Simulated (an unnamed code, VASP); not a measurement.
AgCl in VASP and in the unnamed code

```
Ag Cl
1.0
     2.87818    0.00000    0.00000
     0.00000    2.87818    0.00000
     0.00000    0.00000    2.87818
Ag Cl
1 1
Direct
  0.00000 0.00000 0.00000
  0.50000 0.50000 0.50000
```

Alike in both runs: task relaxation of cell and atoms; functional PBEsol; k mesh 13 × 13 × 13; occupations fermi-dirac, width 0.08 eV; no spin polarisation.

|  | VASP | unnamed code |
| --- | --- | --- |
| version | VASP 6.6.1 | unnamed code |
| potentials or method | VASP PAW PBE potentials, release 64 (Ag, Cl) | PAW with the unnamed code's default frozen-core files, scalar-relativistic |
| plane-wave cutoff (eV) | 600 | 420 |
| valence electrons in the cell | 18 | 26 |

|  | VASP | unnamed code | unnamed code less VASP |
| --- | --- | --- | --- |
| relaxed volume (Å³/atom) | 18.45 | 18.48 | +0.021 |
| relaxed length of the cell vector where the two differ most in proportion (Å) | 3.329 | 3.331 | +0.0012 |

VASP's potentials were made for PBE, not for PBEsol. VASP's potentials hold 18 valence electrons a cell and the unnamed code's 26, so a difference there can come from the potentials and not from the codes.

Noted on VASP's run: the volume moved by over 15 %.

Time and hardware:

- unnamed code: 16 s of wall time on 1 thread of an Arm Neoverse V2, started by `dft run input.yaml --threads 1 --pin off --max-ram 2048MiB --backend cpu --events-out ev --progress --plain --runs-dir out`.

Each run was timed once on a host shared with other jobs, which can slow it. The unnamed code's time covers its whole relaxation, of 10 steps. The unnamed code was a development build.
